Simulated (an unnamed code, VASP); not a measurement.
## Y3NiGe2F3: VASP beside the unnamed code

The input INCAR:

```
SYSTEM = Y3NiGe2F3
PREC = Accurate ; ENCUT = 520
EDIFF = 1E-6 ; ISMEAR = 0
SIGMA = 0.0531 ; LREAL = .False.
LASPH = .True. ; NELM = 80
ALGO = Normal ; ISIF = 2
LWAVE = .False. ; LCHARG = .False.
GGA = RE ; NBANDS = 56
```

Contents of KPOINTS:

```
Automatic mesh
0
Gamma
  3 3 5
  0 0 0
```

File POSCAR:

```
Y3NiGe2F3
1.0
    3.4204110000      5.9243240000      0.0000000000
   -3.4204110000      5.9243240000      0.0000000000
    0.0000000000      0.0000000000      4.0923240000
F Y Ge Ni
3 3 2 1
Direct
    0.2268000000      0.7732000000      0.5000000000
    0.7732000000      0.0000000000      0.5000000000
    0.0000000000      0.2268000000      0.5000000000
    0.5963000000      0.4037000000      0.0000000000
    0.4037000000      0.0000000000      0.0000000000
    0.0000000000      0.5963000000      0.0000000000
    0.3333300000      0.3333400000      0.5000000000
    0.6666700000      0.6666600000      0.5000000000
    0.0000000000      0.0000000000      0.0000000000
```

Input for the unnamed code:

```yaml
crystal:
  lattice:
    - [3.420411, 5.924324, 0.0]
    - [-3.420411, 5.924324, 0.0]
    - [0.0, 0.0, 4.092324]
  atoms:
    - { symbol: F, position: [0.2268, 0.7732, 0.5] }
    - { symbol: F, position: [0.7732, 0.0, 0.5] }
    - { symbol: F, position: [0.0, 0.2268, 0.5] }
    - { symbol: "Y", position: [0.5963, 0.4037, 0.0] }
    - { symbol: "Y", position: [0.4037, 0.0, 0.0] }
    - { symbol: "Y", position: [0.0, 0.5963, 0.0] }
    - { symbol: Ge, position: [0.33333, 0.33334, 0.5] }
    - { symbol: Ge, position: [0.66667, 0.66666, 0.5] }
    - { symbol: Ni, position: [0.0, 0.0, 0.0] }
  symmetry: { tolerance: 0.0003 }
kpoints:
  mp_grid: { grid: [3, 3, 5], shift: [0, 0, 0] }
magnetization:
  spin_polarized: false
scf:
  occupations: { method: gaussian, width: 0.0531 }
hamiltonian:
  pseudopotentials: { kind: paw }
  xc: revpbe
basis:
  ecutwfc: 420
output:
  forces: true
  stress: true
  eigenvalues: true
  write_density: true
  write_potential: true
  elf: true
  volumetric_format: npy
```

Alike in both runs: task single point; functional revPBE; k mesh 3 × 3 × 5; occupations gaussian, width 0.0531 eV; no spin polarisation.

|  | VASP | unnamed code |
| --- | --- | --- |
| version | VASP 6.6.1 | unnamed code |
| potentials or method | VASP PAW PBE potentials, release 64 (F, Y_sv, Ge_d, Ni) | PAW plane waves |
| plane-wave cutoff (eV) | 520 | 420 |
| valence electrons in the cell | 92 | 100 |

|  | VASP | unnamed code | unnamed code less VASP |
| --- | --- | --- | --- |
| gap on the k mesh at the Fermi level (eV) | none | none | - |
| pressure (GPa) | 3.2 | 3.3 | +0.09 |
| traceless stress, the component that is largest in VASP (GPa) | -7.18 | -7.18 | -0.003 |
| rms of the force components (eV/Å) | 0.303 | 0.306 | +0.0024 |

VASP's potentials were made for PBE, not for revPBE. Atom by atom the forces differ by 0.002 eV/Å (rms over components). A gap of «none» marks a metal or a gap that the smearing closes. VASP's potentials hold 92 valence electrons a cell and the unnamed code's 100, so a difference there can come from the potentials and not from the codes. The unnamed code's warnings: structure snapped to symmetry.

How long it took:

- unnamed code: 16 s of wall time on 1 thread of an Arm Neoverse V1, started by `dft run input.yaml --threads 1 --pin off --max-ram 2560MiB --backend cpu --events-out ev --progress --plain --runs-dir out`.

Each run was timed once on a host shared with other jobs, which can slow it. A time includes anything else that the run computed. The unnamed code was a development build.
